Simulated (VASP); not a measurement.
# WSe2 in VASP: notebook, part 2 of 2

VASP 6.6.1. The steps go on from the part before.

### Step 3. Single point, PBE+D3(BJ)

INCAR

```
  PREC = Accurate
  ENCUT = 400
  EDIFF = 1E-6
  ISMEAR = 0
  SIGMA = 0.02
  LREAL = F
  LASPH = T
  NELM = 120
  ALGO = Normal
  ISIF = 2
  LWAVE = F
  LCHARG = F
  LDIPOL = T
  IDIPOL = 3
  DIPOL = 0.5 0.5 0.500
  GGA = PE
  IVDW = 12
  NBANDS = 20
  GGA_COMPAT = F
  NELMDL = -8
```

KPOINTS

```
regular mesh
0
Gamma
  9 9 1
```

POSCAR

```
WSe2
1.0
    3.4170000000      0.0000000000      0.0000000000
   -1.7085000000      2.9592088047      0.0000000000
    0.0000000000      0.0000000000     32.0000000000
W Se
1 2
Direct
    0.0000000000      0.0000000000      0.5000000000
    0.3333333333      0.6666666667      0.5526406250
    0.3333333333      0.6666666667      0.4473593750
```

Potentials or basis: VASP PAW PBE potentials, release 64 (W_sv, Se).

On the command line:

```console
> cat potpaw_PBE.64/W_sv/POTCAR potpaw_PBE.64/Se/POTCAR > POTCAR
> mpirun -np 1 vasp_std > vasp.out
```

OUTCAR:

```text
PREC = Accurate
   ENCUT = 400
   EDIFF = 1E-6
   ISMEAR = 0
   LREAL = F
   LASPH = T
   NELM = 120
   ISIF = 2
   GGA = PE
   IVDW = 12
   NELMDL = -8
 IVDW          = 12

 ion  position               nearest neighbor table
   1  0.000  0.000  0.500-   2 2.59   3 2.59   2 2.59   3 2.59   2 2.59   3 2.59
   2  0.333  0.667  0.553-   1 2.59   1 2.59   1 2.59
   3  0.333  0.667  0.447-   1 2.59   1 2.59   1 2.59

  LATTYP: Found a hexagonal cell.
 ALAT       =     3.4170000000
 C/A-ratio  =     9.3649400059

  Lattice vectors:

[... 462 lines left out ...]

  FORCE on cell =-STRESS in cart. coord.  units (eV):
  Direction    XX          YY          ZZ          XY          YZ          ZX
  --------------------------------------------------------------------------------------
  -------------------------------------------------------------------------------------
  Total      -3.97091    -3.97091    -2.40097     0.00000     0.00000    -0.00000
  in kB     -19.66213   -19.66213   -11.88848     0.00000     0.00000    -0.00000
  external pressure =      -17.07 kB  Pullay stress =        0.00 kB

 VOLUME and BASIS-vectors are now :
 -----------------------------------------------------------------------------
  energy-cutoff  :      400.00
  volume of cell :      323.57
      direct lattice vectors                 reciprocal lattice vectors
     3.417000000  0.000000000  0.000000000     0.292654375  0.168964082  0.000000000
    -1.708500000  2.959208805  0.000000000     0.000000000  0.337928165  0.000000000
     0.000000000  0.000000000 32.000000000     0.000000000  0.000000000  0.031250000

 POSITION                                       TOTAL-FORCE (eV/Angst)
 -----------------------------------------------------------------------------------
      0.00000      0.00000     16.00000        -0.000000      0.000000      0.000000
     -0.00000      1.97281     17.68450         0.000000     -0.000000     -0.705462
     -0.00000      1.97281     14.31550         0.000000     -0.000000      0.705462
 -----------------------------------------------------------------------------------
    total drift:                                0.000000     -0.000000     -0.000000

  FREE ENERGIE OF THE ION-ELECTRON SYSTEM (eV)
  ---------------------------------------------------
  free  energy   TOTEN  =       -22.4671181953 eV

  energy  without entropy=      -22.4671181953  energy(sigma->0) =      -22.46711820

 vacuum level on the upper side and lower side of the slab         2.087         2.087
```

Wall time 2.7 min (1 thread of Intel Xeon 8259CL, shared host); peak memory 0.36 GiB.

What came out:

| Item | Value |
| --- | --- |
| Free energy | -22.4671 eV |
| Largest force | 0.705 eV/Å |
| Band gap on the k mesh | 1.30 eV, direct |
| Dispersion energy per atom | -0.311 eV |

Forces in eV/Å, atoms in the order of the input:
```
W    0.000  0.000  0.000
Se   0.000  0.000 -0.705
Se   0.000  0.000  0.705
```

Levels at points of the mesh, in eV from the valence-band top:
```csv
k point,band 10,band 11,band 12,band 13,band 14,band 15,band 16,band 17
"(0.00, 0.00, 0.00)",-1.91,-1.31,-1.31,-0.14,2.64,2.64,2.79,2.79
```

Caveat: spin-orbit coupling is left out, which moves the levels of the heavy elements.

### Step 4. Single point, PBE+D3(BJ)

INCAR

```
PREC = Accurate
ENCUT = 400
EDIFF = 1E-6
ISMEAR = 0
SIGMA = 0.02
LREAL = False
LASPH = True
NELM = 120
ALGO = Normal
ISIF = 2
LWAVE = False
LCHARG = False
LDIPOL = True
IDIPOL = 3
DIPOL = 0.5 0.5 0.500
GGA = PE
IVDW = 12
NBANDS = 20
GGA_COMPAT = False
NELMDL = -8
```

KPOINTS

```
Automatic mesh
0
Gamma
  9 9 1
```

POSCAR

```
WSe2
1.0
    3.4170000000      0.0000000000      0.0000000000
   -1.7085000000      2.9592088047      0.0000000000
    0.0000000000      0.0000000000     32.0000000000
W Se
1 2
Direct
    0.0000000000      0.0000000000      0.5000000000
    0.3333333333      0.6666666667      0.5544531250
    0.3333333333      0.6666666667      0.4455468750
```

Potentials or basis: VASP PAW PBE potentials, release 64 (W_sv, Se).

On the command line:

```console
> cat potpaw_PBE.64/W_sv/POTCAR potpaw_PBE.64/Se/POTCAR > POTCAR
> mpirun -np 1 vasp_std > vasp.out
```

OUTCAR:

```text
PREC = Accurate
   ENCUT = 400
   EDIFF = 1E-6
   ISMEAR = 0
   LREAL = False
   LASPH = True
   NELM = 120
   ISIF = 2
   GGA = PE
   IVDW = 12
   NELMDL = -8
 IVDW          = 12

 ion  position               nearest neighbor table
   1  0.000  0.000  0.500-   2 2.63   3 2.63   2 2.63   3 2.63   2 2.63   3 2.63
   2  0.333  0.667  0.554-   1 2.63   1 2.63   1 2.63
   3  0.333  0.667  0.446-   1 2.63   1 2.63   1 2.63

  LATTYP: Found a hexagonal cell.
 ALAT       =     3.4170000000
 C/A-ratio  =     9.3649400059

  Lattice vectors:

 A1 = (   3.4170000000,   0.0000000000,   0.0000000000)
 A2 = (  -1.7085000000,   2.9592088047,   0.0000000000)
 A3 = (   0.0000000000,   0.0000000000,  32.0000000000)

Analysis of symmetry for initial positions (statically):
=====================================================================
 Subroutine PRICEL returns:
 Original cell was already a primitive cell.

 Routine SETGRP: Setting up the symmetry group for a
 hexagonal supercell.

 Subroutine GETGRP returns: Found 12 space group operations
 (whereof 12 operations were pure point group operations)
 out of a pool of 24 trial point group operations.

The static configuration has the point symmetry D_3h.

[... 158 lines left out ...]
 fundamental gap:      1.3858386213
 Fermi energy:        -2.8185192105

 k-point     1 :       0.0000    0.0000    0.0000
  band No.  band energies     occupation
      1     -77.3087      2.00000
      2     -41.4442      2.00000
      3     -41.3904      2.00000
      4     -41.3904      2.00000
      5     -17.1614      2.00000
      6     -16.1865      2.00000
[... 265 lines left out ...]
     19       3.0637      0.00000
     20       5.4046      0.00000

------------------------ aborting loop because EDIFF is reached ----------------------------------------

 vacuum level on the upper side and lower side of the slab       (xc-potential included)        -0.006        -0.006

 Edisp (eV)   -0.92064

 E8    (eV) :    -0.4373

  FORCE on cell =-STRESS in cart. coord.  units (eV):
  Direction    XX          YY          ZZ          XY          YZ          ZX
  --------------------------------------------------------------------------------------
  -------------------------------------------------------------------------------------
  Total      -4.85929    -4.85929    -5.29119     0.00000     0.00000     0.00000
  in kB     -24.06095   -24.06095   -26.19953     0.00000     0.00000     0.00000
  external pressure =      -24.77 kB  Pullay stress =        0.00 kB

 VOLUME and BASIS-vectors are now :
 -----------------------------------------------------------------------------
  energy-cutoff  :      400.00
  volume of cell :      323.57
      direct lattice vectors                 reciprocal lattice vectors
     3.417000000  0.000000000  0.000000000     0.292654375  0.168964082  0.000000000
    -1.708500000  2.959208805  0.000000000     0.000000000  0.337928165  0.000000000
     0.000000000  0.000000000 32.000000000     0.000000000  0.000000000  0.031250000

 POSITION                                       TOTAL-FORCE (eV/Angst)
 -----------------------------------------------------------------------------------
      0.00000      0.00000     16.00000         0.000000     -0.000000      0.000000
     -0.00000      1.97281     17.74250        -0.000000      0.000000     -1.511939
     -0.00000      1.97281     14.25750        -0.000000      0.000000      1.511939
 -----------------------------------------------------------------------------------
    total drift:                                0.000000     -0.000000     -0.000000

  FREE ENERGIE OF THE ION-ELECTRON SYSTEM (eV)
  ---------------------------------------------------
  free  energy   TOTEN  =       -22.3371581612 eV

  energy  without entropy=      -22.3371581612  energy(sigma->0) =      -22.33715816

 vacuum level on the upper side and lower side of the slab         2.078         2.078
```

OSZICAR:

```text
N       E                     dE             d eps       ncg     rms          rms(c)
DAV:   1     0.149096468588E+03    0.14910E+03   -0.11302E+04   592   0.778E+02
DAV:   2    -0.648627191328E+01   -0.15558E+03   -0.15094E+03   660   0.190E+02
DAV:   3    -0.224143822251E+02   -0.15928E+02   -0.15849E+02   664   0.588E+01
[... 17 lines left out ...]
DAV:  21    -0.214165074254E+02   -0.17060E-04   -0.47597E-07   480   0.219E-03    0.567E-04
DAV:  22    -0.214165158886E+02   -0.84633E-05   -0.26566E-07   436   0.148E-03    0.553E-04
DAV:  23    -0.214165185087E+02   -0.26201E-05   -0.70499E-08   416   0.694E-04    0.178E-04
DAV:  24    -0.214165195833E+02   -0.10746E-05   -0.23103E-08   372   0.386E-04    0.104E-04
DAV:  25    -0.214165198994E+02   -0.31606E-06   -0.18281E-09   348   0.143E-04
   1 F= -.22337158E+02 E0= -.22337158E+02  d E =-.365851E-35
```

stdout:

```text
POSCAR found type information on POSCAR W Se
 POSCAR found :  2 types and       3 ions
 scaLAPACK will be used
 LDA part: xc-table for (Slater+PW92), standard interpolation
 POSCAR, INCAR and KPOINTS ok, starting setup
 FFT: planning ... GRIDC
 FFT: planning ... GRID_SOFT
 FFT: planning ... GRID
 WAVECAR not read
 entering main loop
```

Run time: 2.7 min. Hardware: 1 thread of Intel Xeon 8259CL, shared host; peak memory 0.37 GiB.

What came out:

| Item | Value |
| --- | --- |
| Free energy | -22.3372 eV |
| Largest force | 1.512 eV/Å |
| Band gap on the k mesh | 1.39 eV, direct |
| Dispersion energy per atom | -0.307 eV |

Forces on the atoms (eV/Å):
```
W    0.000  0.000  0.000
Se   0.000  0.000 -1.512
Se   0.000  0.000  1.512
```

Caveat: spin-orbit coupling is left out, which moves the levels of the heavy elements.
